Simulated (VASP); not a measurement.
A run of VASP 6.6.1 is set up as follows.

Contents of INCAR:

```
ALGO     = Normal         # electronic algorithm
EDIFF    = 1E-6           # SCF threshold, eV
ENCUT    = 700            # plane-wave cutoff, eV
GGA      = PE             # functional
GGA_COMPAT= False        
ISIF     = 2              # what is computed and relaxed
ISMEAR   = 0              # smearing method
LASPH    = True           # aspherical terms in the spheres
LCHARG   = False          # write CHGCAR
LREAL    = False          # projectors in reciprocal space
LWAVE    = False          # write WAVECAR
NBANDS   = 28             # bands
NELM     = 120            # most SCF steps
PREC     = Accurate       # precision mode
SIGMA    = 0.1            # smearing width, eV
```

The input KPOINTS:

```
k-points
0
Gamma
  12 12 14
```

POSCAR

```
FeCuH4
1.0
    2.4660630910     -2.4673691745      0.0000000000
    2.4660630910      2.4673691745      0.0000000000
    0.0000000000      0.0000000000      2.8588064797
Fe Cu H
1 1 4
Direct
    0.0000000000      0.0000000000      0.5000000000
    0.5000000000      0.5000000000      0.0000000000
    0.1639264990      0.8360735010      0.0000000000
    0.8360735010      0.1639264990      0.0000000000
    0.0000000000      0.5000000000      0.5000000000
    0.5000000000      0.0000000000      0.5000000000
```

Potentials or basis: VASP PAW PBE potentials, release 64 (Fe_sv, Cu_sv_GW, H).

Command:

```bash
$ cat potpaw_PBE.64/Fe_sv/POTCAR potpaw_PBE.64/Cu_sv_GW/POTCAR potpaw_PBE.64/H/POTCAR > POTCAR
$ mpirun -np 1 vasp_std > vasp.out
```

Q: What does it give for the pressure?

A: -2.2 GPa.

Q: What does it give for the largest force?

A: 0.011 eV/Å.

Forces in eV/Å, atoms in the order of the input:
```
Fe   0.000  0.000  0.000
Cu   0.000  0.000  0.000
H    0.000  0.011  0.000
H    0.000 -0.011  0.000
H    0.000  0.000  0.000
H    0.000  0.000  0.000
```

Caveat: the run has no spin polarisation. Spin polarisation is off, so any magnetic state and its effect on volume and gap are missing.

Time and hardware: the PBE single point behind this (6 atoms in its input) took 5.1 min of wall time on one MPI rank of AMD EPYC 9R45 (Zen 5). The host was shared, so the time is rough.
